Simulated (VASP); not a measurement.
# Pd (Fm-3m) in VASP: single point with r2SCAN

Aim: the single point of Pd with r2SCAN.

Program: VASP 6.6.1. These are calculated values, not measurements. Logs are shortened: lines on timing, memory, paths and dates and some standing lists are left out, and cuts for length are marked.

## 1. The cell of the first run

It takes space group Fm-3m (No. 225, cubic). Conventional cell: a = 3.906 Å, b = 3.906 Å, c = 3.906 Å, α = 90.00°, β = 90.00°, γ = 90.00°. Within 3.6 Å of Pd (site symmetry m-3m) lie 12 Pd at 2.76 Å.

## 2. Single point, r2SCAN

The input, POSCAR:

```
Pd
1.0
    3.9056886688      0.0000000000      0.0000000000
    0.0000000000      3.9056886688      0.0000000000
    0.0000000000      0.0000000000      3.9056886688
Pd
4
Direct
    0.0000000000      0.0000000000      0.0000000000
    0.0000000000      0.5000000000      0.5000000000
    0.5000000000      0.0000000000      0.5000000000
    0.5000000000      0.5000000000      0.0000000000
```

The input, INCAR.step1:

```
PREC = Accurate
ENCUT = 550
ISMEAR = 0
SIGMA = 0.05
LREAL = F
LASPH = T
NELM = 120
NBANDS = 28
GGA = PE
ALGO = Normal
EDIFF = 1E-5
LWAVE = T
LCHARG = F
GGA_COMPAT = F
```

The input, INCAR.step2:

```
PREC = Accurate
ENCUT = 550
EDIFF = 1E-6
ISMEAR = 0
SIGMA = 0.05
LREAL = F
LASPH = T
NELM = 120
ALGO = Normal
ISIF = 2
LWAVE = F
LCHARG = T
METAGGA = R2SCAN
LMIXTAU = T
LELF = T
LVHAR = T
NBANDS = 28
ISTART = 1
GGA_COMPAT = F
```

The input, KPOINTS:

```
regular mesh
0
Gamma
  5 5 5
```

Potentials or basis: VASP PAW PBE potentials, release 64 (Pd).

Run with:

```
$ cat potpaw_PBE.64/Pd/POTCAR > POTCAR
$ cp INCAR.step1 INCAR
$ mpirun -np 1 vasp_std > vasp.out
$ cp INCAR.step2 INCAR
$ mpirun -np 1 vasp_std > vasp.out
```

OUTCAR:

```text
PREC = Accurate
   ENCUT = 550
   EDIFF = 1E-6
   ISMEAR = 0
   LREAL = F
   LASPH = T
   NELM = 120
   ISIF = 2
   METAGGA = R2SCAN
   ISTART = 1

 ion  position               nearest neighbor table
   1  0.000  0.000  0.000-   2 2.76   3 2.76   4 2.76   2 2.76   3 2.76   2 2.76   4 2.76   2 2.76
                             3 2.76   4 2.76   3 2.76   4 2.76
   2  0.000  0.500  0.500-   1 2.76   3 2.76   4 2.76   1 2.76   4 2.76   1 2.76   3 2.76   1 2.76
                             3 2.76   4 2.76   4 2.76   3 2.76
   3  0.500  0.000  0.500-   1 2.76   2 2.76   4 2.76   1 2.76   4 2.76   2 2.76   4 2.76   4 2.76
                             1 2.76   2 2.76   1 2.76   2 2.76
   4  0.500  0.500  0.000-   1 2.76   2 2.76   3 2.76   2 2.76   3 2.76   1 2.76   3 2.76   3 2.76
                             1 2.76   2 2.76   2 2.76   1 2.76

  LATTYP: Found a simple cubic cell.
 ALAT       =     3.9056886688

  Lattice vectors:

 A1 = (   3.9056886688,   0.0000000000,   0.0000000000)
 A2 = (   0.0000000000,   3.9056886688,   0.0000000000)
 A3 = (   0.0000000000,   0.0000000000,   3.9056886688)

Analysis of symmetry for initial positions (statically):
=====================================================================
 Subroutine PRICEL returns following result:

  LATTYP: Found a face centered cubic cell.
 ALAT       =     3.9056886688

  Lattice vectors:

 A1 = (   1.9528443344,  -1.9528443344,   0.0000000000)
 A2 = (   1.9528443344,   0.0000000000,   1.9528443344)
 A3 = (   0.0000000000,  -1.9528443344,   1.9528443344)

   4 primitive cells build up your supercell.

 Routine SETGRP: Setting up the symmetry group for a
 simple cubic supercell.

 Subroutine GETGRP returns: Found 48 space group operations
 (whereof 48 operations were pure point group operations)
 out of a pool of 48 trial point group operations.

The static configuration has the point symmetry O_h .

Analysis of symmetry for dynamics (positions and initial velocities):
=====================================================================
 Subroutine PRICEL returns following result:

  LATTYP: Found a face centered cubic cell.
 ALAT       =     3.9056886688

  Lattice vectors:

 A1 = (   1.9528443344,  -1.9528443344,   0.0000000000)
 A2 = (   1.9528443344,   0.0000000000,   1.9528443344)
 A3 = (   0.0000000000,  -1.9528443344,   1.9528443344)
[... 89 lines left out ...]
   LSORBIT =      F    spin-orbit coupling
   LASPH  =      T    aspherical Exc in radial PAW
   ENCUT  =  550.0 eV  40.42 Ry    6.36 a.u.   7.47  7.47  7.47*2*pi/ulx,y,z
   NELM   =    120;   NELMIN=  2; NELMDL=  0     # of ELM steps
   EDIFF  = 0.1E-05   stopping-criterion for ELM
   LREAL  =      F    real-space projection
   EDIFFG = 0.1E-04   stopping-criterion for IOM
   NSW    =      0    number of steps for IOM
   IBRION =     -1    ionic relax: 0-MD 1-quasi-New 2-CG
   NFREE  =      0    steps in history (QN), initial steepest desc. (CG)
   ISIF   =      2    stress and relaxation
   ISYM   =      2    0-nonsym 1-usesym 2-fastsym
   POTIM  = 0.5000    time-step for ionic-motion
   TEBEG  =    0.0;   TEEND  =   0.0 temperature during run
   PSTRESS=    0.0 pullay stress
   NELECT =      40.0000    total number of electrons
   NUPDOWN=      -1.0000    fix difference up-down
   EMIN   =  10.00;   EMAX   =-10.00  energy-range for DOS
   EFERMI =   0.00;   METHOD = LEGACY
   ISMEAR =     0;   SIGMA  =   0.05  broadening in eV -4-tet -1-fermi 0-gaus
   EFERMI_NEDOS =   21; number of points for ismear=-14 and -15
   IALGO  =     38    algorithm
   IMIX   =      4    mixing-type and parameters
     AMIX     =   0.40;   BMIX     =  1.00
     AMIX_MAG =   1.60;   BMIX_MAG =  1.00
  volume/ion in A,a.u.               =      14.89       100.51
  Fermi-wavevector in a.u.,A,eV,Ry     =   1.433498  2.708919 27.958851  2.054918
  Thomas-Fermi vector in A             =   2.553010
   LORBIT       =      0    0 simple, 1 ext, 2 COOP (PROOUT), +10 PAW based schemes
   METAGGA = R2SCAN    functional components
   LHFCALC =     F    Hartree Fock is set to
   AEXX    =    0.0000 exact exchange contribution
   IVDW    =     0    specifies the selected vdW correction
   LEPSILON=     F    determine dielectric tensor
   LRPA    =     F    only Hartree local field effects (RPA)
 non-spin polarized calculation
 Gauss-broadening in eV      SIGMA  =   0.05
  energy-cutoff  :      550.00
  volume of cell :       59.58
 maximum number of plane-waves:      1763
 NGX is ok and might be reduce to    30

 number of electron      40.0000037 magnetization

 Free energy of the ion-electron system (eV)
  ---------------------------------------------------
  ext. energy  EPLUGINS =         0.00000000
  ---------------------------------------------------
  free energy    TOTEN  =       -91.80580618 eV

  energy without entropy =      -91.79358337  energy(sigma->0) =      -91.79969477

 E-fermi :   9.3687     XC(G=0): -14.0686

 val. band max:        9.3345905938   @ k =   0.0000   0.0000   0.0000
 cond. band min:       9.4102811369   @ k =   0.4000   0.4000   0.4000
 fundamental gap:      0.0756905431
 Fermi energy:         9.3686699465

 k-point     1 :       0.0000    0.0000    0.0000
  band No.  band energies     occupation
      1       2.3264      2.00000
      2       3.9778      2.00000
      3       3.9778      2.00000
      4       3.9778      2.00000
      5       4.2494      2.00000
      6       4.2494      2.00000
[... 299 lines left out ...]
     27      17.3466      0.00000
     28      19.0220      0.00000

------------------------ aborting loop because EDIFF is reached ----------------------------------------

  FORCE on cell =-STRESS in cart. coord.  units (eV):
  Direction    XX          YY          ZZ          XY          YZ          ZX
  --------------------------------------------------------------------------------------
  -------------------------------------------------------------------------------------
  Total        0.1759471      0.1759471      0.1759471      0.0000000     -0.0000000      0.0000000
  in kB        4.7315117      4.7315117      4.7315117      0.0000000     -0.0000000      0.0000000
  external PRESSURE =       4.7315117 kB  Pullay stress =       0.0000000 kB

 VOLUME and BASIS-vectors are now :
 -----------------------------------------------------------------------------
  energy-cutoff  :      550.00
  volume of cell :       59.58
      direct lattice vectors                 reciprocal lattice vectors
     3.905688669  0.000000000  0.000000000     0.256036793  0.000000000  0.000000000
     0.000000000  3.905688669  0.000000000     0.000000000  0.256036793  0.000000000
     0.000000000  0.000000000  3.905688669     0.000000000  0.000000000  0.256036793

 POSITION                                       TOTAL-FORCE (eV/Angst)
 -----------------------------------------------------------------------------------
      0.00000      0.00000      0.00000        -0.000000      0.000000      0.000000
      0.00000      1.95284      1.95284         0.000000     -0.000000     -0.000000
      1.95284      0.00000      1.95284         0.000000      0.000000      0.000000
      1.95284      1.95284      0.00000        -0.000000      0.000000     -0.000000
 -----------------------------------------------------------------------------------
    total drift:                                0.000000      0.000000     -0.000000

  FREE ENERGIE OF THE ION-ELECTRON SYSTEM (eV)
  ---------------------------------------------------
  free  energy   TOTEN  =       -91.8058061786 eV

  energy  without entropy=      -91.7935833673  energy(sigma->0) =      -91.79969477
```

It took 65 s on 1 thread of Intel Xeon (Emerald Rapids), shared host; peak memory 0.17 GiB.

What came out:

* Free energy: -91.8058 eV
* Pressure: 0.5 GPa
* Band gap on the k mesh: zero (bands 20 and 21 overlap by 0.44 eV)

Levels at points of the mesh, in eV from the Fermi level:
| k point | band 18 | band 19 | band 20 | band 21 | band 22 | band 23 |
| --- | --- | --- | --- | --- | --- | --- |
| (0.00, 0.00, 0.00) | 0.36 | 0.36 | 0.36 | 0.36 | 3.73 | 3.73 |

Caveat: the PAW data sets were made with another functional, which shifts forces and pressure a little.

The gap in the log of VASP goes by the Fermi energy; the results here count the filled bands.